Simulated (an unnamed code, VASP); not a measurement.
# CdS: VASP beside the unnamed code

```
Cd S
1.0
     4.20941    0.00000    0.00000
    -2.10470    3.64545    0.00000
     0.00000    0.00000    6.76141
Cd S
2 2
Direct
  0.33333 0.66667 0.99880
  0.66667 0.33333 0.49880
  0.33333 0.66667 0.37820
  0.66667 0.33333 0.87820
```

Change from the starting cell: strained cell.

Alike in both runs: functional PBE; k mesh 6 × 6 × 4; occupations gaussian, width 0.02 eV; no spin polarisation.

The unnamed code relaxed the structure, and its values are those at the end. VASP's run is a single point on that final structure, the one shown.

|  | VASP | unnamed code |
| --- | --- | --- |
| version | VASP 6.6.1 | unnamed code |
| potentials or method | VASP PAW PBE potentials, release 64 (Cd, S) | scalar-relativistic, plane waves, PAW |
| plane-wave cutoff (eV) | 500 | 420 |
| valence electrons in the cell | 36 | 52 |

```csv
,VASP,unnamed code,unnamed code less VASP
gap on the k mesh at the Fermi level (eV),1.14,1.14,-0.002
least direct gap on the mesh (eV),1.14,1.14,-0.002
pressure (GPa),0.5,0.2,-0.27
```

VASP's potentials hold 36 valence electrons a cell and the unnamed code's 52, so a difference there can come from the potentials and not from the codes. The unnamed code's warnings: stress scf threshold loose.

Time and hardware:

|  | VASP | unnamed code |
| --- | --- | --- |
| wall time | not given | 1.3 s |
| run on | 1 core | 4 threads |
| processor | Intel Xeon 8259CL | AMD EPYC 9R45 (Zen 5) |
| launch command | `mpirun -np 1 vasp_std > vasp.out` | `dft run input.yaml --threads 4 --pin off --max-ram 10240MiB --backend cpu --events-out ev --progress --plain --runs-dir out` |

Each time is that of a single run on a host shared with other jobs, which can slow it. The unnamed code's time covers its whole relaxation, of 2 steps. The unnamed code was a development build. These times show the scale of the cost.
